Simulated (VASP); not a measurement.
# Mo (Im-3m) in VASP: further runs

Mo is run at these levels: LDA; tasks: single point.

Program: VASP 6.6.1. These are calculated values, not measurements. Logs are shortened: lines on timing, memory, paths and dates and some standing lists are left out, and cuts for length are marked.

## (1) The cell of the first run

The structure is cubic, space group Im-3m (No. 229). The conventional cell has a = 3.111 Å, b = 3.111 Å, c = 3.111 Å, α = 90.00°, β = 90.00°, γ = 90.00°. Mo (site symmetry m-3m) has 14 Mo at 2.69 to 3.11 Å within 3.6 Å.

## (2) Single point, LDA

File INCAR:

```
PREC = Accurate
ENCUT = 520
EDIFF = 1E-7
ISMEAR = 0
SIGMA = 0.1
LREAL = F
LASPH = T
NELM = 60
ALGO = Normal
ISIF = 2
LWAVE = F
LCHARG = F
GGA = CA
NBANDS = 13
```

File KPOINTS:

```
regular mesh
0
Gamma
  18 18 18
```

File POSCAR:

```
Mo
1.0
   -1.5556839022      1.5556839022      1.5556839022
    1.5556839022     -1.5556839022      1.5556839022
    1.5556839022      1.5556839022     -1.5556839022
Mo
1
Direct
    0.0000000000      0.0000000000      0.0000000000
```

Potentials or basis: VASP PAW LDA potentials, release 64 (Mo_sv).

Run with:

```console
$ cat potpaw_LDA.64/Mo_sv/POTCAR > POTCAR
$ mpirun -np 1 vasp_std > vasp.out
```

OUTCAR:

```text
PREC = Accurate
   ENCUT = 520
   EDIFF = 1E-7
   ISMEAR = 0
   LREAL = F
   LASPH = T
   NELM = 60
   ISIF = 2
   GGA = CA

 ion  position               nearest neighbor table
   1  0.000  0.000  0.000-

  LATTYP: Found a body centered cubic cell.
 ALAT       =     3.1113678044

  Lattice vectors:

 A1 = (  -1.5556839022,   1.5556839022,   1.5556839022)
 A2 = (   1.5556839022,  -1.5556839022,   1.5556839022)
 A3 = (   1.5556839022,   1.5556839022,  -1.5556839022)

Analysis of symmetry for initial positions (statically):
=====================================================================
 Subroutine PRICEL returns:
 Original cell was already a primitive cell.

 Routine SETGRP: Setting up the symmetry group for a
 body centered cubic supercell.

 Subroutine GETGRP returns: Found 48 space group operations
 (whereof 48 operations were pure point group operations)
 out of a pool of 48 trial point group operations.

The static configuration has the point symmetry O_h .

Analysis of symmetry for dynamics (positions and initial velocities):
=====================================================================
 Subroutine PRICEL returns:
 Original cell was already a primitive cell.

 Routine SETGRP: Setting up the symmetry group for a
 body centered cubic supercell.

 Subroutine GETGRP returns: Found 48 space group operations
 (whereof 48 operations were pure point group operations)
 out of a pool of 48 trial point group operations.

The dynamic configuration has the point symmetry O_h .

 Subroutine INISYM returns: Found 48 space group operations
 (whereof 48 operations are pure point group operations),
 and found     1 'primitive' translations

----------------------------------------------------------------------------------------

                                     Primitive cell

  volume of cell :      15.0600

  direct lattice vectors                    reciprocal lattice vectors
    -1.555683902  1.555683902  1.555683902     0.000000000  0.321402053  0.321402053
     1.555683902 -1.555683902  1.555683902     0.321402053  0.000000000  0.321402053
     1.555683902  1.555683902 -1.555683902     0.321402053  0.321402053  0.000000000

  length of vectors
     2.694523559  2.694523559  2.694523559     0.454531142  0.454531142  0.454531142

  position of ions in fractional coordinates (direct lattice)
     0.000000000  0.000000000  0.000000000

  ion indices of the primitive-cell ions
   primitive index   ion index
                 1           1

[... 73 lines left out ...]
   EDIFFG = 0.1E-05   stopping-criterion for IOM
   NSW    =      0    number of steps for IOM
   IBRION =     -1    ionic relax: 0-MD 1-quasi-New 2-CG
   NFREE  =      0    steps in history (QN), initial steepest desc. (CG)
   ISIF   =      2    stress and relaxation
   ISYM   =      2    0-nonsym 1-usesym 2-fastsym
   POTIM  = 0.5000    time-step for ionic-motion
   TEBEG  =    0.0;   TEEND  =   0.0 temperature during run
   PSTRESS=    0.0 pullay stress
   NELECT =      14.0000    total number of electrons
   NUPDOWN=      -1.0000    fix difference up-down
   EMIN   =  10.00;   EMAX   =-10.00  energy-range for DOS
   EFERMI =   0.00;   METHOD = LEGACY
   ISMEAR =     0;   SIGMA  =   0.10  broadening in eV -4-tet -1-fermi 0-gaus
   EFERMI_NEDOS =   21; number of points for ismear=-14 and -15
   IALGO  =     38    algorithm
   IMIX   =      4    mixing-type and parameters
     AMIX     =   0.40;   BMIX     =  1.00
     AMIX_MAG =   1.60;   BMIX_MAG =  1.00
  volume/ion in A,a.u.               =      15.06       101.63
  Fermi-wavevector in a.u.,A,eV,Ry     =   1.597752  3.019314 34.733127  2.552813
  Thomas-Fermi vector in A             =   2.695309
   LORBIT       =      0    0 simple, 1 ext, 2 COOP (PROOUT), +10 PAW based schemes
   GGA     = CA    functional components
   LHFCALC =     F    Hartree Fock is set to
   AEXX    =    0.0000 exact exchange contribution
   IVDW    =     0    specifies the selected vdW correction
   LEPSILON=     F    determine dielectric tensor
   LRPA    =     F    only Hartree local field effects (RPA)
 non-spin polarized calculation
 Gauss-broadening in eV      SIGMA  =   0.10
  energy-cutoff  :      520.00
  volume of cell :       15.06
 maximum number of plane-waves:       420
   NGX =  9   NGY =  9   NGZ =  9

 number of electron      13.9999996 magnetization

 Free energy of the ion-electron system (eV)
  ---------------------------------------------------
  ext. energy  EPLUGINS =         0.00000000
  ---------------------------------------------------
  free energy    TOTEN  =       -12.13023283 eV

  energy without entropy =      -12.12811686  energy(sigma->0) =      -12.12917484

 E-fermi :  13.1112     XC(G=0): -13.8130

 val. band max:       13.0975338476   @ k =  -0.3889   0.4444   0.2778
 cond. band min:      13.1573758648   @ k =  -0.3333   0.3889   0.2778
 fundamental gap:      0.0598420172
 Fermi energy:        13.1111647038

 k-point     1 :       0.0000    0.0000    0.0000
  band No.  band energies     occupation
      1     -47.8689      2.00000
      2     -21.2165      2.00000
      3     -21.2165      2.00000
      4     -21.2165      2.00000
      5       5.7341      2.00000
      6      11.6287      2.00000
      7      11.6287      2.00000
      8      11.6287      2.00000
      9      14.7713      0.00000
     10      14.7713      0.00000
     11      27.9560      0.00000
     12      27.9560      0.00000
     13      27.9560      0.00000
[... 354 lines left out ...]
  band No.  band energies     occupation
      1     -47.5537      2.00000
      2     -22.7154      2.00000
      3     -21.7682      2.00000
      4     -21.3011      2.00000
      5       7.9521      2.00000
      6       9.6552      2.00000
      7      13.1665      0.43429
      8      14.6990      0.00000
      9      15.9164      0.00000
     10      18.7919      0.00000
     11      25.2722      0.00000
     12      26.0652      0.00000
     13      30.5216      0.00000

 [... further k-points ...]
[... 5 lines left out ...]
  --------------------------------------------------------------------------------------
  -------------------------------------------------------------------------------------
  Total        0.1142418      0.1142418      0.1142418     -0.0000000     -0.0000000      0.0000000
  in kB       12.1537905     12.1537905     12.1537905     -0.0000000     -0.0000000      0.0000000
  external PRESSURE =      12.1537905 kB  Pullay stress =       0.0000000 kB

 VOLUME and BASIS-vectors are now :
 -----------------------------------------------------------------------------
  energy-cutoff  :      520.00
  volume of cell :       15.06
      direct lattice vectors                 reciprocal lattice vectors
    -1.555683902  1.555683902  1.555683902     0.000000000  0.321402053  0.321402053
     1.555683902 -1.555683902  1.555683902     0.321402053  0.000000000  0.321402053
     1.555683902  1.555683902 -1.555683902     0.321402053  0.321402053  0.000000000

 POSITION                                       TOTAL-FORCE (eV/Angst)
 -----------------------------------------------------------------------------------
      0.00000      0.00000      0.00000        -0.000000      0.000000     -0.000000
 -----------------------------------------------------------------------------------
    total drift:                                0.000000      0.000000      0.000000

  FREE ENERGIE OF THE ION-ELECTRON SYSTEM (eV)
  ---------------------------------------------------
  free  energy   TOTEN  =       -12.1302328338 eV

  energy  without entropy=      -12.1281168550  energy(sigma->0) =      -12.12917484
```

Wall time 19 s (1 thread of Intel Xeon Platinum 8488C (Sapphire Rapids), shared host); peak memory 0.14 GiB.

Results:

* Free energy: -12.1302 eV
* Pressure: 1.2 GPa
* Band gap on the k mesh: zero (bands 7 and 8 overlap by 5.67 eV)

## (3) Single point, LDA

File INCAR:

```
SYSTEM = Mo
PREC = Accurate ; ENCUT = 520
EDIFF = 1E-6 ; ISMEAR = 0
SIGMA = 0.15 ; LREAL = .False.
LASPH = .True. ; NELM = 100
ALGO = Fast ; ISIF = 2
LWAVE = .False. ; LCHARG = .False.
NBANDS = 36
```

File KPOINTS:

```
regular mesh
0
Gamma
  17 17 5
  0 0 0
```

File POSCAR:

```
Mo
1.0
   -1.5556839022      1.5556839022     -1.5556839022
   -1.5556839022     -1.5556839022      1.5556839022
    0.0000000000      6.2227356088      6.2227356088
Mo
4
Direct
    0.0000000000      0.0000000000      0.0000000000
    0.5000000000      0.5000000000      0.2500000000
    0.0000000000      0.0000000000      0.5000000000
    0.5000000000      0.5000000000      0.7500000000
```

Potentials or basis: VASP PAW LDA potentials, release 64 (Mo_sv).

Run with:

```console
$ cat potpaw_LDA.64/Mo_sv/POTCAR > POTCAR
$ mpirun -np 1 vasp_std > vasp.out
```

Wall time 6.9 min (1 thread of Intel Xeon Platinum 8488C (Sapphire Rapids), shared host); peak memory 0.42 GiB.

It converged, with:

| Property | Result |
| --- | --- |
| Free energy | -48.5366 eV |
| Pressure | 1.4 GPa |
| Band gap on the k mesh | zero (bands 28 and 29 overlap by 3.06 eV) |

Levels at points of the mesh, in eV from the Fermi level:
```tsv
k point	band 26	band 27	band 28	band 29	band 30	band 31
(0.00, 0.00, 0.00)	-1.50	-1.49	-1.49	1.07	1.07	1.10
```

The gap in the log of VASP goes by the Fermi energy; the results here count the filled bands.